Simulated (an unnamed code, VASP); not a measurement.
## Two plane-wave programs on PtRhC4N4

```
Rh Pt C N
1.0
     5.93556    0.00000    0.00000
     0.00000    5.93556    0.00000
     0.00000    0.00000    5.93556
Rh Pt C N
1 1 4 4
Direct
  0.50000 0.50000 0.50000
  0.00000 0.00000 0.00000
  0.19219 0.19219 0.19219
  0.19219 0.80781 0.80781
  0.80781 0.19219 0.80781
  0.80781 0.80781 0.19219
  0.30751 0.30751 0.30751
  0.30751 0.69249 0.69249
  0.69249 0.30751 0.69249
  0.69249 0.69249 0.30751
```

Alike in both runs: functional PBE; k mesh 4 × 4 × 4; occupations gaussian, width 0.1 eV; collinear spin.

The unnamed code relaxed the structure, and its values are those at the end. VASP's run is a single point on that final structure, the one shown.

|  | VASP | unnamed code |
| --- | --- | --- |
| version | VASP 6.6.1 | unnamed code |
| potentials or method | VASP PAW PBE potentials, release 64 (Rh_sv_GW, Pt_sv_GW, C, N) | scalar-relativistic, plane waves, PAW |
| plane-wave cutoff (eV) | 700 | 420 |
| valence electrons in the cell | 71 | 71 |

|  | VASP | unnamed code | unnamed code less VASP |
| --- | --- | --- | --- |
| gap on the k mesh at the Fermi level (eV) | none | none | - |
| pressure (GPa) | -0.1 | 0.1 | +0.22 |
| rms of the force components (eV/Å) | 0.332 | 0.012 | -0.3202 |
| net moment per atom (μB) | 0.00 | 0.11 | +0.109 |
| size of the moment on the site where the two differ most (μB) | 0.00 | 0.98 | +0.979 |

The net moments are unlike, so the other rows may belong to different states. Site moments also hang on the region over which each program counts them. A gap of «none» marks a metal or a gap that the smearing closes.

Neither program's run includes spin-orbit coupling. Noted on VASP's run: the standard files for N, O and F lose accuracy on very short bonds.

Cost of the runs:

- unnamed code: 95 s of wall time on 1 thread of an Intel Xeon Platinum 8375C (Ice Lake), started by `dft run input.yaml --threads 1 --pin off --max-ram 2560MiB --backend cpu --events-out ev --progress --plain --runs-dir out`.

Each time is that of a single run on a host shared with other jobs, which can slow it. The unnamed code's time covers its whole relaxation, of 4 steps. The unnamed code was a development build.
